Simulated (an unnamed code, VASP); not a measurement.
**Pt in VASP and in the unnamed code**

```
CELL_PARAMETERS angstrom
2.78616 0.00000 0.00000
0.00000 3.94022 0.00000
0.00000 0.00000 24.75155
ATOMIC_POSITIONS crystal
Pt 0.50000 0.50000 0.30301
Pt 0.00000 0.00000 0.35929
Pt 0.50000 0.50000 0.41558
Pt 0.00000 0.00000 0.47186
Pt 0.50000 0.50000 0.52814
Pt 0.00000 0.00000 0.58442
Pt 0.50000 0.50000 0.64071
Pt 0.00000 0.00000 0.69699
```

Alike in both runs: task single point; functional r2SCAN; k mesh 12 × 9 × 1; occupations gaussian, width 0.1 eV; no spin polarisation.

```csv
,VASP,unnamed code
version,VASP 6.6.1,unnamed code
potentials or method,"VASP PAW PBE potentials, release 64 (Pt)","scalar-relativistic, plane waves, PAW"
plane-wave cutoff (eV),520,500
valence electrons in the cell,80,144
```

```csv
,VASP,unnamed code,unnamed code less VASP
gap on the k mesh at the Fermi level (eV),none,none,-
rms of the force components (eV/Å),0.397,0.399,+0.0026
```

VASP's potentials were made for PBE, not for r2SCAN. Atom by atom the forces differ by 0.009 eV/Å (rms over components). A gap of «none» marks a metal or a gap that the smearing closes. VASP's potentials hold 80 valence electrons a cell and the unnamed code's 144, so a difference there can come from the potentials and not from the codes.

Neither program's run includes spin-orbit coupling.

How long it took:

- unnamed code: 107 s of wall time on 2 threads of an Arm Neoverse V1, started by `dft run input.yaml --threads 2 --pin off --max-ram 5120MiB --backend cpu --events-out ev --progress --plain --runs-dir out`.

Each time is that of a single run on a host shared with other jobs, which can slow it. A time includes anything else that the run computed. The unnamed code was a development build. These times show the scale of the cost.
